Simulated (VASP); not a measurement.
# Cu: single point with PBEsol

The system is Cu.

```
Cu
1.0
    -1.24331    1.24331    1.24331
     1.24331   -1.24331    1.24331
     1.24331    1.24331   -1.24331
Cu
1
Direct
  0.00000 0.00000 0.00000
```

This isn't the form of Cu at room conditions, which is fcc.

```json
{"Program": "VASP 6.6.1", "Task": "single point", "Functional": "PBEsol", "Potentials or basis": "VASP PAW PBE potentials, release 64 (Cu)", "Cutoff": "600 eV", "k mesh": "22 × 22 × 22", "Occupations": "fermi-dirac, width 0.05 eV", "Spin": "no spin polarisation", "Dipole correction": "no", "Further INCAR settings": "ALGO = Normal; EDIFF = 1e-06; NBANDS = 12"}
```

```
Pressure               : 171.3 GPa
Band gap on the k mesh : zero (an odd number of electrons rules out a gap without spin polarisation)
```

Levels at points of the mesh, in eV from the Fermi level:
```
           k point  band 2  band 3  band 4  band 5  band 6  band 7  band 8  band 9
(0.00, 0.00, 0.00)   -5.13   -5.13   -5.13   -3.23   -3.23   28.82   28.82   28.82
(0.50, 0.00, 0.00)   -6.53   -3.26   -2.98   -2.07   -1.78    7.07   20.71   23.54
(0.50, 0.50, 0.50)   -8.20   -2.11   -2.11   -2.11   10.18   10.18   10.18   17.23
```

Wall time 46 s on 1 thread of Intel Xeon 8481C, with other jobs on the host, peak memory 0.15 GiB.

Caveat: the cell stands under pressure; the PAW data sets were made with another functional, which shifts forces and pressure a little.
